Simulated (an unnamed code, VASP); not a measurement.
## Mo3W in VASP and in the unnamed code

```
Mo W
1.0
     0.00000    3.16598    3.16598
     3.16598    0.00000    3.16598
     3.16598    3.16598    0.00000
Mo W
3 1
Direct
  0.25000 0.25000 0.25000
  0.75000 0.75000 0.75000
  0.50000 0.50000 0.50000
  0.00000 0.00000 0.00000
```

Change from the starting cell: species swapped into the CdIn3 type (Fm-3m, No. 225).

Alike in both runs: task single point; functional PBE; k mesh 6 × 6 × 6; occupations gaussian, width 0.1 eV; collinear spin.

|  | VASP | unnamed code |
| --- | --- | --- |
| version | VASP 6.6.1 | unnamed code |
| potentials or method | VASP PAW PBE potentials, release 64 (Mo_sv, W_sv) | scalar-relativistic, plane waves, PAW |
| plane-wave cutoff (eV) | 500 | 420 |
| valence electrons in the cell | 56 | 56 |

The unnamed code gave:

* gap on the k mesh at the Fermi level (eV): none
* pressure (GPa): 0.0
* net moment per atom (μB): 0.00

**Question.** Estimate VASP's values.

**Answer.** gap on the k mesh at the Fermi level (eV): none; pressure (GPa): 0.5; net moment per atom (μB): 0.00.

A gap of «none» marks a metal or a gap that the smearing closes. The functional is the same, so the differences come from potentials, cutoffs and numerics. The unnamed code's warnings: seeded moment not kept.

Spin-orbit coupling is off throughout.

Run times:

- unnamed code: 15 s of wall time on 1 thread of an Arm Neoverse N1, started by `dft run input.yaml --threads 1 --pin off --max-ram 2560MiB --backend cpu --events-out ev --progress --plain --runs-dir out`.

Each time is that of a single run on a shared host, so it is rough. A run may also have computed things that aren't shown. The unnamed code was a development build. These times show the scale of the cost.
